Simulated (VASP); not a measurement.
# NiO2 in VASP: single point with PBE+D3(BJ)

Aim: the single point of NiO2 with PBE+D3(BJ).

Program: VASP 6.6.1. These are calculated values, not measurements. Logs are shortened: lines on timing, memory, paths and dates and some standing lists are left out, and cuts for length are marked.

**1. The cell of the first run**

The cell holds a slab with vacuum, 6 atoms: a = 2.811 Å, b = 2.811 Å, c = 21.282 Å, α = 90.00°, β = 90.00°, γ = 120.00°.

**2. Single point, PBE+D3(BJ) (layers slid over each other)**

Contents of INCAR:

```
  ALGO = Normal
  DIPOL = 0.5 0.5 0.366
  EDIFF = 1E-6
  ENCUT = 520
  GGA = PE
  GGA_COMPAT = False
  IDIPOL = 3
  ISIF = 2
  ISMEAR = 0
  IVDW = 12
  LASPH = True
  LCHARG = False
  LDIPOL = True
  LREAL = False
  LWAVE = False
  NBANDS = 31
  NELM = 120
  NELMDL = -8
  PREC = Accurate
  SIGMA = 0.05
```

Contents of KPOINTS:

```
k-points
0
Gamma
  12 12 1
```

Contents of POSCAR:

```
NiO2
1.0
    2.8111734025      0.0000000000      0.0000000000
   -1.4055867013      2.4345350049      0.0000000000
    0.0000000000      0.0000000000     21.2823653132
O Ni
4 2
Direct
    0.9966341165      0.9932682330      0.2114426632
    0.6632971767      0.3265943535      0.3003041515
    0.8299638434      0.6599276868      0.4318684752
    0.4966269037     -0.0067461926      0.5207299635
    0.3299656466      0.6599312932      0.2558734073
    0.1632953735      0.3265907471      0.4762992194
```

Potentials or basis: VASP PAW PBE potentials, release 64 (O, Ni).

Started as:

```console
cat potpaw_PBE.64/O/POTCAR potpaw_PBE.64/Ni/POTCAR > POTCAR
mpirun -np 1 vasp_std > vasp.out
```

OUTCAR:

```text
EDIFF = 1E-6
   ENCUT = 520
   GGA = PE
   ISIF = 2
   ISMEAR = 0
   IVDW = 12
   LASPH = True
   LREAL = False
   NELM = 120
   NELMDL = -8
   PREC = Accurate
 IVDW          = 12

 ion  position               nearest neighbor table
   1  0.997  0.993  0.211-   5 1.88   5 1.88   5 1.88
   2  0.663  0.327  0.300-   5 1.88   5 1.88   5 1.88
   3  0.830  0.660  0.432-   6 1.88   6 1.88   6 1.88
   4  0.497  0.993  0.521-   6 1.88   6 1.88   6 1.88
   5  0.330  0.660  0.256-   1 1.88   2 1.88   1 1.88   1 1.88   2 1.88   2 1.88
   6  0.163  0.327  0.476-   4 1.88   3 1.88   4 1.88   4 1.88   3 1.88   3 1.88

  LATTYP: Found a hexagonal cell.
 ALAT       =     2.8111734025
 C/A-ratio  =     7.5706341324

  Lattice vectors:

 A1 = (   2.8111734025,   0.0000000000,   0.0000000000)
 A2 = (  -1.4055867013,   2.4345350049,   0.0000000000)
 A3 = (   0.0000000000,   0.0000000000,  21.2823653132)

Analysis of symmetry for initial positions (statically):
=====================================================================
 Subroutine PRICEL returns:
 Original cell was already a primitive cell.

 Routine SETGRP: Setting up the symmetry group for a
 hexagonal supercell.

 Subroutine GETGRP returns: Found  4 space group operations
 (whereof  2 operations were pure point group operations)
 out of a pool of 24 trial point group operations.

The static configuration has the point symmetry C_1h.
 The point group associated with its full space group is C_2h.

Analysis of symmetry for dynamics (positions and initial velocities):
=====================================================================
 Subroutine PRICEL returns:
 Original cell was already a primitive cell.

 Routine SETGRP: Setting up the symmetry group for a
 hexagonal supercell.

 Subroutine GETGRP returns: Found  4 space group operations
 (whereof  2 operations were pure point group operations)
 out of a pool of 24 trial point group operations.

The dynamic configuration has the point symmetry C_1h.
 The point group associated with its full space group is C_2h.

 Subroutine INISYM returns: Found  4 space group operations
 (whereof  2 operations are pure point group operations),
 and found     1 'primitive' translations

----------------------------------------------------------------------------------------

                                     Primitive cell

  volume of cell :     145.6544

  direct lattice vectors                    reciprocal lattice vectors
     2.811173403  0.000000000  0.000000000     0.355723343  0.205378029  0.000000000
    -1.405586701  2.434535005  0.000000000     0.000000000  0.410756057  0.000000000
     0.000000000  0.000000000 21.282365313     0.000000000  0.000000000  0.046987258

  length of vectors
     2.811173403  2.811162511 21.282365313     0.410754466  0.410756057  0.046987258

  position of ions in fractional coordinates (direct lattice)
     0.996634116  0.993268233  0.211442663
     0.663297177  0.326594353  0.300304152
     0.829963843  0.659927687  0.431868475
     0.496626904  0.993253807  0.520729964
     0.329965647  0.659931293  0.255873407
     0.163295373  0.326590747  0.476299219

  ion indices of the primitive-cell ions
   primitive index   ion index
                 1           1
                 2           2
                 3           3
                 4           4
                 5           5
                 6           6

----------------------------------------------------------------------------------------

 KPOINTS: k-points

Automatic generation of k-mesh.
 Grid dimensions read from file:
 generate k-points for:   12   12    1

 Generating k-lattice:

  Cartesian coordinates                     Fractional coordinates (reciprocal lattice)
     0.029643612  0.017114836  0.000000000     0.083333333 -0.000000000  0.000000000
     0.000000000  0.034229671  0.000000000     0.000000000  0.083333333  0.000000000
     0.000000000  0.000000000  0.046987258     0.000000000  0.000000000  1.000000000

  Length of vectors
     0.034229539  0.034229671  0.046987258

  Shift w.r.t. Gamma in fractional coordinates (k-lattice)
     0.000000000  0.000000000  0.000000000

 Subroutine IBZKPT returns following result:
 ===========================================

 Found     43 irreducible k-points:

 Following reciprocal coordinates:
            Coordinates               Weight
  0.000000  0.000000  0.000000      1.000000
  0.083333  0.000000  0.000000      4.000000
  0.000000  0.083333  0.000000      2.000000
  0.166667  0.000000  0.000000      4.000000
  0.000000  0.166667  0.000000      2.000000
  0.250000  0.000000  0.000000      4.000000
[... 16 lines left out ...]
 -0.083333  0.416667  0.000000      4.000000
 -0.416667  0.333333  0.000000      4.000000
 [... further k-points ...]
   k-points           NKPTS =     43   k-points in BZ     NKDIM =     43   number of bands    NBANDS=     31
   number of dos      NEDOS =    301   number of ions     NIONS =      6
   total plane-waves  NPLWV =  92160
   dimension x,y,z NGX =    24 NGY =   24 NGZ =  160
   dimension x,y,z NGXF=    48 NGYF=   48 NGZF=  320
   ions per type =               4   2
   NGX,Y,Z   is equivalent  to a cutoff of  14.19, 14.19, 12.50 a.u.
   NGXF,Y,Z  is equivalent  to a cutoff of  28.39, 28.39, 25.00 a.u.
 SYSTEM =  unknown system
   PREC   = accura    normal or accurate (medium, high low for compatibility)
   ISTART =      0    job   : 0-new  1-cont  2-samecut
   ICHARG =      2    charge: 1-file 2-atom 10-const
   ISPIN  =      1    spin polarized calculation?
   LNONCOLLINEAR =      F non collinear calculations
   LSORBIT =      F    spin-orbit coupling
   LASPH  =      T    aspherical Exc in radial PAW
   ENCUT  =  520.0 eV  38.22 Ry    6.18 a.u.   5.23  5.23 39.57*2*pi/ulx,y,z
   NELM   =    120;   NELMIN=  2; NELMDL= -8     # of ELM steps
   EDIFF  = 0.1E-05   stopping-criterion for ELM
   LREAL  =      F    real-space projection
   EDIFFG = 0.1E-04   stopping-criterion for IOM
   NSW    =      0    number of steps for IOM
   IBRION =     -1    ionic relax: 0-MD 1-quasi-New 2-CG
   NFREE  =      0    steps in history (QN), initial steepest desc. (CG)
   ISIF   =      2    stress and relaxation
   ISYM   =      2    0-nonsym 1-usesym 2-fastsym
   POTIM  = 0.5000    time-step for ionic-motion
   TEBEG  =    0.0;   TEEND  =   0.0 temperature during run
   PSTRESS=    0.0 pullay stress
   NELECT =      44.0000    total number of electrons
   NUPDOWN=      -1.0000    fix difference up-down
   EMIN   =  10.00;   EMAX   =-10.00  energy-range for DOS
   EFERMI =   0.00;   METHOD = LEGACY
   ISMEAR =     0;   SIGMA  =   0.05  broadening in eV -4-tet -1-fermi 0-gaus
   EFERMI_NEDOS =   21; number of points for ismear=-14 and -15
   IALGO  =     38    algorithm
   IMIX   =      4    mixing-type and parameters
     AMIX     =   0.40;   BMIX     =  1.00
     AMIX_MAG =   1.60;   BMIX_MAG =  1.00
  volume/ion in A,a.u.               =      24.28       163.82
  Fermi-wavevector in a.u.,A,eV,Ry     =   1.098461  2.075790 16.417007  1.206616
  Thomas-Fermi vector in A             =   2.234839
   LORBIT       =      0    0 simple, 1 ext, 2 COOP (PROOUT), +10 PAW based schemes
   GGA     = PE    functional components
   LHFCALC =     F    Hartree Fock is set to
   AEXX    =    0.0000 exact exchange contribution
   IVDW    =    12    specifies the selected vdW correction
   LEPSILON=     F    determine dielectric tensor
   LRPA    =     F    only Hartree local field effects (RPA)
 non-spin polarized calculation
 Gauss-broadening in eV      SIGMA  =   0.05
  energy-cutoff  :      520.00
  volume of cell :      145.65
 maximum number of plane-waves:      3964
 NGX is ok and might be reduce to    24
   NGX = 11   NGY = 11   NGZ = 79

 dipolmoment           0.000000      0.000000     -0.000002 electrons x Angstroem

 number of electron      44.0000006 magnetization

 dipolmoment           0.000000      0.000000      0.000003 electrons x Angstroem

 Free energy of the ion-electron system (eV)
  ---------------------------------------------------
  ext. energy  EPLUGINS =         0.00000000
  ---------------------------------------------------
  free energy    TOTEN  =       -34.91880328 eV

  energy without entropy =      -34.91880328  energy(sigma->0) =      -34.91880328

 E-fermi :  -3.1919     XC(G=0):  -5.0624

 val. band max:       -3.4493873103   @ k =   0.0833   0.0833   0.0000
 cond. band min:      -2.3653205586   @ k =   0.2500   0.0000   0.0000
 fundamental gap:      1.0840667517
 Fermi energy:        -3.1919234719

 k-point     1 :       0.0000    0.0000    0.0000
  band No.  band energies     occupation
      1     -22.8563      2.00000
      2     -22.8067      2.00000
      3     -20.6103      2.00000
      4     -20.5245      2.00000
      5      -8.8780      2.00000
      6      -8.7794      2.00000
[... 23 lines left out ...]
     30       5.4857      0.00000
     31       5.7931      0.00000

 k-point     2 :       0.0833    0.0000    0.0000
  band No.  band energies     occupation
      1     -22.7678      2.00000
      2     -22.7187      2.00000
      3     -20.6114      2.00000
      4     -20.5286      2.00000
      5      -8.8703      2.00000
      6      -8.8228      2.00000
[... 23 lines left out ...]
     30       5.6811      0.00000
     31       6.0297      0.00000

 k-point     3 :       0.0000    0.0833    0.0000
  band No.  band energies     occupation
      1     -22.7678      2.00000
      2     -22.7188      2.00000
      3     -20.6112      2.00000
      4     -20.5288      2.00000
      5      -8.8690      2.00000
      6      -8.8240      2.00000
[... 703 lines left out ...]
     30       8.6475      0.00000
     31       9.4059      0.00000

 k-point    24 :      -0.4167    0.3333    0.0000
  band No.  band energies     occupation
      1     -21.4652      2.00000
      2     -21.4235      2.00000
      3     -20.7307      2.00000
      4     -20.6849      2.00000
      5      -9.3994      2.00000
      6      -9.3562      2.00000
[... 23 lines left out ...]
     30       8.6381      0.00000
     31       9.4254      0.00000

 [... further k-points ...]

------------------------ aborting loop because EDIFF is reached ----------------------------------------

 vacuum level on the upper side and lower side of the slab       (xc-potential included)        -0.200        -0.200

 Edisp (eV)   -0.75528

 E8    (eV) :    -0.2703

  FORCE on cell =-STRESS in cart. coord.  units (eV):
  Direction    XX          YY          ZZ          XY          YZ          ZX
  --------------------------------------------------------------------------------------
  -------------------------------------------------------------------------------------
  Total       0.27348     0.32955     0.08135    -0.00000     0.07633    -0.00000
  in kB       3.00820     3.62505     0.89481    -0.00000     0.83957    -0.00000
  external pressure =        2.51 kB  Pullay stress =        0.00 kB

 VOLUME and BASIS-vectors are now :
 -----------------------------------------------------------------------------
  energy-cutoff  :      520.00
  volume of cell :      145.65
      direct lattice vectors                 reciprocal lattice vectors
     2.811173403  0.000000000  0.000000000     0.355723343  0.205378029  0.000000000
    -1.405586701  2.434535005  0.000000000     0.000000000  0.410756057  0.000000000
     0.000000000  0.000000000 21.282365313     0.000000000  0.000000000  0.046987258

 POSITION                                       TOTAL-FORCE (eV/Angst)
 -----------------------------------------------------------------------------------
      1.40559      2.41815      4.50000         0.000000     -0.010629     -0.069149
      1.40559      0.79511      6.39118         0.000000     -0.031007      0.037433
      1.40559      1.60662      9.19118        -0.000000      0.031007     -0.037433
     -0.00000      2.41811     11.08237        -0.000000      0.010629      0.069149
     -0.00000      1.60663      5.44559        -0.000000      0.017351      0.036244
     -0.00000      0.79510     10.13677         0.000000     -0.017351     -0.036244
 -----------------------------------------------------------------------------------
    total drift:                                0.000001     -0.000061      0.000421

  FREE ENERGIE OF THE ION-ELECTRON SYSTEM (eV)
  ---------------------------------------------------
  free  energy   TOTEN  =       -35.6740841996 eV

  energy  without entropy=      -35.6740841996  energy(sigma->0) =      -35.67408420

 vacuum level on the upper side and lower side of the slab         4.416         4.416
```

Run time: 6.2 min. Hardware: 1 thread of Intel Xeon 8259CL, shared host; peak memory 0.38 GiB.

Results:

```yaml
Free_energy: -35.6741 eV
Largest_force: 0.070 eV/Å
Band_gap_on_the_k_mesh: 1.08 eV (least direct gap 1.31 eV)
Dispersion_energy_per_atom: -0.126 eV
```

Forces on the atoms (eV/Å):
```
O    0.000 -0.011 -0.069
O    0.000 -0.031  0.037
O    0.000  0.031 -0.037
O    0.000  0.011  0.069
Ni   0.000  0.017  0.036
Ni   0.000 -0.017 -0.036
```

Caveat: the cell differs from its parent crystal (layers slid over each other); the run has no spin polarisation.
